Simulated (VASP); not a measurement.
# In3GaP2 (P6mm) in VASP: a series of runs, part 2 of 2

VASP 6.6.1. The steps go on from the part before.

### 3 Relaxation of cell and atoms, PBE

This run uses another cell than the first one, of 25.47 Å³/atom.

File INCAR:

```
SYSTEM = In3GaP2
PREC = Accurate
ENCUT = 600
EDIFF = 1E-6
ISMEAR = 0
SIGMA = 0.1
LREAL = .False.
LASPH = .True.
NELM = 100
ALGO = Normal
ISIF = 3
LWAVE = .False.
LCHARG = .False.
GGA = PE
IBRION = 2
NSW = 100
EDIFFG = -0.01
```

File KPOINTS:

```
regular mesh
0
Gamma
  6 6 10
  0 0 0
```

File POSCAR:

```
In3GaP2
1.0
    6.5910772248      0.0000000000      0.0000000000
   -3.2955386124      5.7080403150      0.0000000000
    0.0000000000      0.0000000000      4.0613210912
In Ga P
3 1 2
Direct
    0.5000000000      0.5000000000      0.4502300633
    0.5000000000      0.0000000000      0.4502300633
    0.0000000000      0.5000000000      0.4502300633
    0.0000000000      0.0000000000      0.9417466864
    0.6666666667      0.3333333333      0.9506000369
    0.3333333333      0.6666666667      0.9506000369
```

Potentials or basis: VASP PAW PBE potentials, release 64 (In_d, Ga_d, P).

Started as:

```console
$ cat potpaw_PBE.64/In_d/POTCAR potpaw_PBE.64/Ga_d/POTCAR potpaw_PBE.64/P/POTCAR > POTCAR
$ mpirun -np 1 vasp_std > vasp.out
```

OUTCAR:

```text
SYSTEM = In3GaP2
   PREC = Accurate
   ENCUT = 600
   EDIFF = 1E-6
   ISMEAR = 0
   LREAL = .False.
   LASPH = .True.
   NELM = 100
   ISIF = 3
   GGA = PE
   IBRION = 2
   NSW = 100
   EDIFFG = -0.01

 ion  position               nearest neighbor table
   1  0.500  0.500  0.450-   5 2.78   6 2.78   5 2.78   6 2.78   3 3.30   3 3.30   2 3.30   2 3.30

   2  0.500  0.000  0.450-   5 2.78   6 2.78   5 2.78   6 2.78   1 3.30   3 3.30   1 3.30   3 3.30

   3  0.000  0.500  0.450-   5 2.78   6 2.78   5 2.78   6 2.78   1 3.30   1 3.30   2 3.30   2 3.30

   4  0.000  0.000  0.942-
   5  0.667  0.333  0.951-   3 2.78   2 2.78   1 2.78   3 2.78   2 2.78   1 2.78
   6  0.333  0.667  0.951-   3 2.78   2 2.78   1 2.78   3 2.78   2 2.78   1 2.78

  LATTYP: Found a hexagonal cell.
 ALAT       =     6.5910772248
 C/A-ratio  =     0.6161847226

  Lattice vectors:

 A1 = (   6.5910772248,   0.0000000000,   0.0000000000)
 A2 = (  -3.2955386124,   5.7080403150,   0.0000000000)
 A3 = (   0.0000000000,   0.0000000000,   4.0613210912)

Analysis of symmetry for initial positions (statically):
=====================================================================
 Subroutine PRICEL returns:
 Original cell was already a primitive cell.

 Routine SETGRP: Setting up the symmetry group for a
 hexagonal supercell.

 Subroutine GETGRP returns: Found 12 space group operations
 (whereof 12 operations were pure point group operations)
 out of a pool of 24 trial point group operations.

The static configuration has the point symmetry C_6v.

Analysis of symmetry for dynamics (positions and initial velocities):
=====================================================================
 Subroutine PRICEL returns:
 Original cell was already a primitive cell.

 Routine SETGRP: Setting up the symmetry group for a
 hexagonal supercell.

 Subroutine GETGRP returns: Found 12 space group operations
 (whereof 12 operations were pure point group operations)
 out of a pool of 24 trial point group operations.

The dynamic configuration has the point symmetry C_6v.

 Subroutine INISYM returns: Found 12 space group operations
 (whereof 12 operations are pure point group operations),
 and found     1 'primitive' translations

----------------------------------------------------------------------------------------

                                     Primitive cell

  volume of cell :     152.7956

  direct lattice vectors                    reciprocal lattice vectors
     6.591077225  0.000000000  0.000000000     0.151720268  0.087595737  0.000000000
    -3.295538612  5.708040315  0.000000000     0.000000000  0.175191475  0.000000000
     0.000000000  0.000000000  4.061321091     0.000000000  0.000000000  0.246225299

  length of vectors
     6.591077225  6.591077225  4.061321091     0.175191475  0.175191475  0.246225299

  position of ions in fractional coordinates (direct lattice)
     0.500000000  0.500000000  0.450230063
     0.500000000  0.000000000  0.450230063
     0.000000000  0.500000000  0.450230063
     0.000000000  0.000000000  0.941746686
     0.666666667  0.333333333  0.950600037
[... 68 lines left out ...]
   dimension x,y,z NGXF=   108 NGYF=  108 NGZF=   64
   ions per type =               3   1   2
   NGX,Y,Z   is equivalent  to a cutoff of  13.62, 13.62, 13.10 a.u.
   NGXF,Y,Z  is equivalent  to a cutoff of  27.24, 27.24, 26.20 a.u.
 SYSTEM =  In3GaP2
   PREC   = accura    normal or accurate (medium, high low for compatibility)
   ISTART =      0    job   : 0-new  1-cont  2-samecut
   ICHARG =      2    charge: 1-file 2-atom 10-const
   ISPIN  =      1    spin polarized calculation?
   LNONCOLLINEAR =      F non collinear calculations
   LSORBIT =      F    spin-orbit coupling
   LASPH  =      T    aspherical Exc in radial PAW
   ENCUT  =  600.0 eV  44.10 Ry    6.64 a.u.  13.16 13.16  8.11*2*pi/ulx,y,z
   NELM   =    100;   NELMIN=  2; NELMDL= -5     # of ELM steps
   EDIFF  = 0.1E-05   stopping-criterion for ELM
   LREAL  =      F    real-space projection
   EDIFFG = -.1E-01   stopping-criterion for IOM
   NSW    =    100    number of steps for IOM
   IBRION =      2    ionic relax: 0-MD 1-quasi-New 2-CG
   NFREE  =      1    steps in history (QN), initial steepest desc. (CG)
   ISIF   =      3    stress and relaxation
   ISYM   =      2    0-nonsym 1-usesym 2-fastsym
   POTIM  = 0.5000    time-step for ionic-motion
   TEBEG  =    0.0;   TEEND  =   0.0 temperature during run
   PSTRESS=    0.0 pullay stress
   NELECT =      62.0000    total number of electrons
   NUPDOWN=      -1.0000    fix difference up-down
   EMIN   =  10.00;   EMAX   =-10.00  energy-range for DOS
   EFERMI =   0.00;   METHOD = LEGACY
   ISMEAR =     0;   SIGMA  =   0.10  broadening in eV -4-tet -1-fermi 0-gaus
   EFERMI_NEDOS =   21; number of points for ismear=-14 and -15
   IALGO  =     38    algorithm
   IMIX   =      4    mixing-type and parameters
     AMIX     =   0.40;   BMIX     =  1.00
     AMIX_MAG =   1.60;   BMIX_MAG =  1.00
  volume/ion in A,a.u.               =      25.47       171.85
  Fermi-wavevector in a.u.,A,eV,Ry     =   1.211998  2.290344 19.986122  1.468939
  Thomas-Fermi vector in A             =   2.347496
   LORBIT       =      0    0 simple, 1 ext, 2 COOP (PROOUT), +10 PAW based schemes
   GGA     = PE    functional components
   LHFCALC =     F    Hartree Fock is set to
   AEXX    =    0.0000 exact exchange contribution
   IVDW    =     0    specifies the selected vdW correction
   LEPSILON=     F    determine dielectric tensor
   LRPA    =     F    only Hartree local field effects (RPA)
 conjugate gradient relaxation of ions
 non-spin polarized calculation
 Gauss-broadening in eV      SIGMA  =   0.10
  energy-cutoff  :      600.00
  volume of cell :      152.80
 maximum number of plane-waves:      5136
 NGX is ok and might be reduce to    54

--------------------------------------- Ionic step        1  -------------------------------------------

 number of electron      62.0000008 magnetization

 Free energy of the ion-electron system (eV)
  ---------------------------------------------------
  ext. energy  EPLUGINS =         0.00000000
  ---------------------------------------------------
  free energy    TOTEN  =       -19.70797499 eV

  energy without entropy =      -19.69979441  energy(sigma->0) =      -19.70388470

------------------------ aborting loop because EDIFF is reached ----------------------------------------

  FORCE on cell =-STRESS in cart. coord.  units (eV):
  Direction    XX          YY          ZZ          XY          YZ          ZX
  --------------------------------------------------------------------------------------
  -------------------------------------------------------------------------------------
  Total        1.2062322      1.2062322     -0.9383119      0.0000000      0.0000000      0.0000000
  in kB       12.6482583     12.6482583     -9.8389115      0.0000000      0.0000000      0.0000000
  external PRESSURE =       5.1525350 kB  Pullay stress =       0.0000000 kB
[... 101 lines left out ...]
  FREE ENERGIE OF THE ION-ELECTRON SYSTEM (eV)
  ---------------------------------------------------
  free  energy   TOTEN  =       -19.7506168271 eV

  energy  without entropy=      -19.7416467983  energy(sigma->0) =      -19.74613181

[... ionic steps 4 to 9 ...]

--------------------------------------- Ionic step       10  -------------------------------------------

 number of electron      61.9999989 magnetization

------------------------ aborting loop because EDIFF is reached ----------------------------------------
[... 75 lines left out ...]
--------------------------------------- Ionic step       12  -------------------------------------------

 number of electron      61.9999984 magnetization

 Free energy of the ion-electron system (eV)
  ---------------------------------------------------
  ext. energy  EPLUGINS =         0.00000000
  ---------------------------------------------------
  free energy    TOTEN  =       -19.76809131 eV

  energy without entropy =      -19.75700082  energy(sigma->0) =      -19.76254606

 E-fermi :   5.6860     XC(G=0):  -9.5110

 val. band max:        5.6611820678   @ k =   0.3333   0.1667   0.1000
 cond. band min:       5.6883746258   @ k =   0.5000   0.0000   0.5000
 fundamental gap:      0.0271925580
 Fermi energy:         5.6860193603

 k-point     1 :       0.0000    0.0000    0.0000
  band No.  band energies     occupation
      1      -9.7204      2.00000
      2      -9.7204      2.00000
      3      -9.6879      2.00000
      4      -9.6825      2.00000
      5      -9.6825      2.00000
      6      -9.3722      2.00000
[... 949 lines left out ...]
     36       8.2780      0.00000
     37       8.5756      0.00000

 [... further k-points ...]
[... 5 lines left out ...]
  --------------------------------------------------------------------------------------
  -------------------------------------------------------------------------------------
  Total        0.0465910      0.0465910      0.0562348      0.0000000      0.0000000     -0.0000000
  in kB        0.4770571      0.4770571      0.5758018      0.0000000      0.0000000     -0.0000000
  external PRESSURE =       0.5099720 kB  Pullay stress =       0.0000000 kB
[... 21 lines left out ...]
  FREE ENERGIE OF THE ION-ELECTRON SYSTEM (eV)
  ---------------------------------------------------
  free  energy   TOTEN  =       -19.7680913059 eV

  energy  without entropy=      -19.7570008161  energy(sigma->0) =      -19.76254606

 reached required accuracy - stopping structural energy minimisation
```

Run time: 18 min. Hardware: 1 thread of Intel Xeon 6975P-C (Granite Rapids), shared host; peak memory 0.49 GiB.

Results:

- Free energy: -19.7681 eV
- Relaxed volume: 26.08 Å³/atom
- Relaxed cell: a = 6.874 Å, b = 6.874 Å, c = 3.823 Å, α = 90.00°, β = 90.00°, γ = 120.00°
- Space group after relaxing (to 0.1 Å): P6/mmm (No. 191)
- Energy gained by relaxing: 10.0 meV/atom
- Ionic steps: 12
- Pressure after relaxing: 0.1 GPa
- Band gap on the k mesh: zero (bands 31 and 32 overlap by 2.15 eV)

The path:
| step | energy change (eV) | largest force (eV/Å) | pressure (GPa) | volume (Å³) |
| --- | --- | --- | --- | --- |
| 1 | 0.0000 | 0.0064 | 0.52 | 152.80 |
| 2 | -0.0255 | 0.0043 | 0.11 | 154.60 |
| 3 | -0.0426 | 0.0027 | -0.37 | 157.06 |
| 4 | -0.0442 | 0.0025 | -0.53 | 157.84 |
| 5 | -0.0512 | 0.0019 | 0.14 | 155.76 |
| 6 | -0.0515 | 0.0017 | 0.22 | 155.39 |
| 7 | -0.0511 | 0.0015 | 0.45 | 154.67 |
| 8 | -0.0515 | 0.0020 | 0.25 | 155.26 |
| 9 | -0.0547 | 0.0016 | 0.19 | 155.61 |
| 10 | -0.0599 | 0.0017 | 0.02 | 156.60 |
| 11 | -0.0600 | 0.0016 | 0.05 | 156.37 |
| 12 | -0.0601 | 0.0016 | 0.05 | 156.47 |

Final structure:
```
In Ga P
1.0
     6.87426    0.00000    0.00000
    -3.43713    5.95328    0.00000
     0.00000    0.00000    3.82349
In Ga P
3 1 2
Direct
  0.50000 0.50000 0.45017
  0.50000 0.00000 0.45017
  0.00000 0.50000 0.45017
  0.00000 0.00000 0.94229
  0.66667 0.33333 0.95042
  0.33333 0.66667 0.95042
```

Levels at points of the mesh, in eV from the Fermi level:
```csv
k point,band 28,band 29,band 30,band 31,band 32,band 33,band 34,band 35
"(0.00, 0.00, 0.00)",-2.52,-1.77,-0.54,0.29,0.29,1.68,3.01,3.01
"(0.50, 0.00, 0.00)",-1.99,-1.37,-0.66,-0.53,-0.23,1.39,1.65,2.76
"(0.00, 0.00, 0.50)",-3.30,-3.30,-1.48,-1.48,-0.65,-0.45,-0.45,2.09
"(0.50, 0.00, 0.50)",-2.72,-2.64,-2.07,-0.90,0.00,0.08,1.55,1.66
```

Caveat: spin-orbit coupling is left out, which moves the levels of the heavy elements.

The gap in the log of VASP goes by the Fermi energy; the results here count the filled bands.